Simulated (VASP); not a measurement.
Runs of VASP 6.6.1 on PaSb. The structure is that of space group F-43m (No. 216), or close to it. The cells are those of the table. 

| level | cell | k mesh | gap on the mesh (eV) | pressure (GPa) | moment (μB) |
| --- | --- | --- | --- | --- | --- |
| PBE | a = 4.979 Å, angles 60.0°, 2 atoms | 6 × 6 × 6 | none | -0.4 | 2.00 |
| r2SCAN | a = 4.960 Å, angles 60.0°, 2 atoms | 8 × 8 × 8 | none | (a) | 2.00 |
| PBE | a = 4.985 Å, angles 60.0°, 2 atoms | 6 × 6 × 6 | none | -0.6 | 2.00 |
| r2SCAN | a = 5.007 Å, angles 60.0°, 2 atoms | 8 × 8 × 8 | none | -0.8 | 2.00 |

Alike in all rows: task single point; potentials or basis VASP PAW PBE potentials, release 64 (Pa, Sb); spin collinear; cutoff (eV) 520; smearing gaussian 0.05 eV.

Problem. Estimate the missing entries.

Solution. (a) 0.3.

Caveats: spin-orbit coupling is left out, which moves the levels of the heavy elements; the PAW data sets were made with another functional, which shifts forces and pressure a little (at least some runs).

A k mesh can miss the band edges, and the runs leave out spin-orbit coupling on Pa, Sb.

A gap of «none» marks levels without a gap at the run's occupations.

Wall time of the runs with 2 atoms in the input: PBE single point (2 runs), 36 to 43 s each; r2SCAN single point (2 runs), 4.1 to 5.4 min each. They ran on one MPI rank of Intel Xeon 6975P-C (Granite Rapids) or Intel Xeon Platinum 8488C (Sapphire Rapids). The times give a sense of scale, and aren't a controlled comparison. The hosts were shared with other jobs.
